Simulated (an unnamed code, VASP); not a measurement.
**GaSb: VASP beside the unnamed code**

The input INCAR:

```
PREC = Accurate
ENCUT = 520
EDIFF = 1E-7
ISMEAR = 0
SIGMA = 0.15
LREAL = F
LASPH = T
NELM = 60
ALGO = Normal
ISIF = 2
LWAVE = F
LCHARG = F
GGA = PE
NBANDS = 16
```

File KPOINTS:

```
Automatic mesh
0
Gamma
  18 18 18
```

POSCAR

```
GaSb
1.0
   -1.5222814265      2.6650053015      2.9609859296
    1.5222814265     -2.6650053015      2.9609859296
    1.5222814265      2.6650053015     -2.9609859296
Ga Sb
1 1
Direct
    0.0000000000      0.0000000000      0.0000000000
    0.5000000000      0.5000000000      0.0000000000
```

Input for the unnamed code:

```yaml
crystal:
  lattice:
    - [-1.5222814265, 2.6650053015, 2.9609859296]
    - [1.5222814265, -2.6650053015, 2.9609859296]
    - [1.5222814265, 2.6650053015, -2.9609859296]
  atoms:
    - { symbol: Ga, position: [0.0, 0.0, 0.0] }
    - { symbol: Sb, position: [0.5, 0.5, 0.0] }
basis:
  ecutwfc: 420
kpoints:
  mp_grid: { grid: [18, 18, 18] }
hamiltonian:
  xc: pbe
  pseudopotentials: { kind: paw, paw: { folder: soft_1 } }
scf:
  occupations: { method: gaussian, width: 0.15 }
output:
  forces: true
  stress: true
  eigenvalues: true
```

Change from the starting cell: volume 24.025 Å^3 an atom, stretch along a over the lengths across it, relative to the relaxed cell 0.9230.

Alike in both runs: task single point; functional PBE; k mesh 18 × 18 × 18; occupations gaussian, width 0.15 eV; no spin polarisation.

|  | VASP | unnamed code |
| --- | --- | --- |
| version | VASP 6.6.1 | unnamed code |
| potentials or method | VASP PAW PBE potentials, release 64 (Ga_d, Sb) | scalar-relativistic, plane waves, PAW |
| plane-wave cutoff (eV) | 520 | 420 |
| valence electrons in the cell | 18 | 28 |

VASP gave:

| Item | Value |
| --- | --- |
| gap on the k mesh at the Fermi level (eV) | none |
| pressure (GPa) | 0.4 |
| traceless stress, the component that is largest in VASP (GPa) | -3.12 |

**Question.** What did the unnamed code give for the same quantities?

**Answer.** gap on the k mesh at the Fermi level (eV): none; pressure (GPa): 0.4; traceless stress, the component that is largest in VASP (GPa): -3.14.

A gap of «none» marks a metal or a gap that the smearing closes. The functional is the same, so the differences come from potentials, cutoffs and numerics. VASP's potentials hold 18 valence electrons a cell and the unnamed code's 28, so a difference there can come from the potentials and not from the codes.

Neither program's run includes spin-orbit coupling.

Time and hardware:

- unnamed code: 17 s of wall time on 2 threads of an Intel Xeon Platinum 8488C (Sapphire Rapids), started by `dft run input.yaml --threads 2 --pin off --max-ram 4096MiB --backend cpu --events-out ev --progress --plain --runs-dir out`.

Each run was timed once on a shared host, so it is rough. A run may also have computed things that aren't shown. The unnamed code was a development build.
